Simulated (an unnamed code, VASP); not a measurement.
# One calculation of HfO2, two programs

```
CELL_PARAMETERS angstrom
-4.03408 4.03408 2.96454
4.03408 -4.03408 2.96454
4.03408 4.03408 -2.96454
ATOMIC_POSITIONS crystal
Hf 0.25000 0.75000 0.50000
Hf 0.75000 0.25000 0.50000
O 0.16361 0.50000 0.66361
O 0.50000 0.16361 0.66361
O 0.50000 0.83639 0.33639
O 0.83639 0.50000 0.33639
```

Alike in both runs: functional PBE; k mesh 4 × 4 × 4; occupations gaussian, width 0.1 eV; no spin polarisation.

The unnamed code relaxed the structure, and its values are those at the end. VASP's run is a single point on that final structure, the one shown.

|  | VASP | unnamed code |
| --- | --- | --- |
| version | VASP 6.6.1 | unnamed code |
| potentials or method | VASP PAW PBE potentials, release 64 (Hf_pv, O) | scalar-relativistic, plane waves, PAW |
| plane-wave cutoff (eV) | 520 | 420 |
| valence electrons in the cell | 44 | 76 |

The unnamed code gave:

- gap on the k mesh at the Fermi level (eV): 3.50
- least direct gap on the mesh (eV): 3.67
- pressure (GPa): 0.2
- rms of the force components (eV/Å): 0.002

Task: Which values does VASP return?

Result: gap on the k mesh at the Fermi level (eV): 3.52; least direct gap on the mesh (eV): 3.69; pressure (GPa): -0.4; rms of the force components (eV/Å): 0.076.

VASP's potentials hold 44 valence electrons a cell and the unnamed code's 76, so a difference there can come from the potentials and not from the codes.

Spin-orbit coupling is off throughout.

Run times:

|  | unnamed code | VASP |
| --- | --- | --- |
| wall time | 55 s | not given |
| run on | 1 thread | 1 core |
| processor | Intel Xeon 6975P-C (Granite Rapids) | Intel Xeon 6975P-C (Granite Rapids) |
| launch command | `dft run input.yaml --threads 1 --pin off --max-ram 2560MiB --backend cpu --events-out ev --progress --plain --runs-dir out` | `mpirun -np 1 vasp_std > vasp.out` |

Each run was timed once on a shared host, so it is rough. The unnamed code's time covers its whole relaxation, of 22 steps. The unnamed code was a development build.
